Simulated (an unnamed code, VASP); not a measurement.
**Na: VASP beside the unnamed code**

```
Na
1.0
    -2.10403    2.10403    2.10403
     2.10403   -2.10403    2.10403
     2.10403    2.10403   -2.10403
Na
1
Cartesian
  0.0000 0.0000 0.0000
```

Alike in both runs: task single point; functional LDA; k mesh 6 × 6 × 6; occupations gaussian, width 0.1 eV; no spin polarisation.

|  | VASP | unnamed code |
| --- | --- | --- |
| version | VASP 6.6.1 | unnamed code |
| potentials or method | VASP PAW LDA potentials, release 64 (Na_pv) | scalar-relativistic, plane waves, PAW |
| plane-wave cutoff (eV) | 520 | 420 |
| valence electrons in the cell | 7 | 9 |

|  | VASP | unnamed code | unnamed code less VASP |
| --- | --- | --- | --- |
| gap on the k mesh at the Fermi level (eV) | none | none | - |
| pressure (GPa) | -0.7 | -0.7 | +0.01 |

LDA's correlation is that of Perdew and Zunger in VASP and of Perdew and Wang (1992) in the unnamed code. A gap of «none» marks a metal or a gap that the smearing closes. VASP's potentials hold 7 valence electrons a cell and the unnamed code's 9, so a difference there can come from the potentials and not from the codes.

Time and hardware:

- unnamed code: 0.35 s of wall time on 4 threads of an Intel Xeon at 2.7 GHz, started by `dft run input.yaml --threads 4 --pin off --max-ram 8192MiB --backend cpu --events-out ev --progress --plain --runs-dir out`.

Each run was timed once on a host shared with other jobs, which can slow it. A run may also have computed things that aren't shown. The unnamed code was a development build. These times show the scale of the cost.
